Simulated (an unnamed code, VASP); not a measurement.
# NbC2: VASP beside the unnamed code

The input INCAR:

```
  PREC = Accurate
  ENCUT = 600
  EDIFF = 1E-6
  ISMEAR = 0
  SIGMA = 0.1
  LREAL = False
  LASPH = True
  NELM = 60
  ALGO = Normal
  ISIF = 3
  LWAVE = False
  LCHARG = False
  GGA = PE
  IBRION = 2
  NSW = 90
  EDIFFG = -0.04
```

Contents of KPOINTS:

```
Automatic mesh
0
Gamma
  6 6 4
```

File POSCAR:

```
NbC2
1.0
    3.8035315789      0.0000000000      0.0000000000
   -1.9017657894      3.2939549714      0.0000000000
    0.0000000000      0.0000000000      5.7413489263
Nb C
2 4
Direct
    0.3333333333      0.6666666667      0.2500000000
    0.6666666667      0.3333333333      0.7500000000
    0.3333333333      0.6666666667      0.6330000044
    0.6666666667      0.3333333333      0.1330000044
    0.3333333333      0.6666666667      0.8669999956
    0.6666666667      0.3333333333      0.3669999956
```

Input for the unnamed code:

```yaml
crystal:
  lattice:
    - [3.8035315789, 0.0, 0.0]
    - [-1.9017657894, 3.2939549714, 0.0]
    - [0.0, 0.0, 5.7413489263]
  atoms:
    - { symbol: Nb, position: [0.3333333333, 0.6666666667, 0.25] }
    - { symbol: Nb, position: [0.6666666667, 0.3333333333, 0.75] }
    - { symbol: C, position: [0.3333333333, 0.6666666667, 0.6330000044] }
    - { symbol: C, position: [0.6666666667, 0.3333333333, 0.1330000044] }
    - { symbol: C, position: [0.3333333333, 0.6666666667, 0.8669999956] }
    - { symbol: C, position: [0.6666666667, 0.3333333333, 0.3669999956] }
basis:
  ecutwfc: 420
kpoints:
  mp_grid: { grid: [6, 6, 4] }
hamiltonian:
  xc: pbe
scf:
  occupations: { method: gaussian, width: 0.1 }
  lower_state_search: "off"
output:
  forces: true
  stress: true
  eigenvalues: true
relax:
  adjacent_minimum: "off"
  f_tol: 0.04
  max_steps: 70
  cell: { stress_tol: 0.4 }
```

Change from the starting cell: species swapped into the MoS2 type (P6_3/mmc, No. 194).

Alike in both runs: task relaxation of cell and atoms; functional PBE; k mesh 6 × 6 × 4; occupations gaussian, width 0.1 eV; no spin polarisation.

|  | VASP | unnamed code |
| --- | --- | --- |
| version | VASP 6.6.1 | unnamed code |
| potentials or method | VASP PAW PBE potentials, release 64 (Nb_sv, C) | scalar-relativistic, plane waves, PAW |
| plane-wave cutoff (eV) | 600 | 420 |
| valence electrons in the cell | 42 | 42 |

VASP gave:

| Property | Result |
| --- | --- |
| gap on the k mesh at the Fermi level, each at its own relaxed structure (eV) | none |
| relaxed volume (Å³/atom) | 12.14 |
| relaxed length of the cell vector where the two differ most in proportion (Å) | 5.690 |

**Question.** Which values does the unnamed code return?

**Answer.** gap on the k mesh at the Fermi level, each at its own relaxed structure (eV): none; relaxed volume (Å³/atom): 12.18; relaxed length of the cell vector where the two differ most in proportion (Å): 5.697.

A gap of «none» marks a metal or a gap that the smearing closes.

Cost of the runs:

- unnamed code: 3.8 s of wall time on 1 thread of an AMD EPYC 9R45 (Zen 5), started by `dft run input.yaml --threads 1 --pin off --max-ram 2560MiB --backend cpu --events-out ev --progress --plain --runs-dir out`.

Each run was timed once on a shared host, so it is rough. The unnamed code's time covers its whole relaxation, of 5 steps. The unnamed code was a development build.
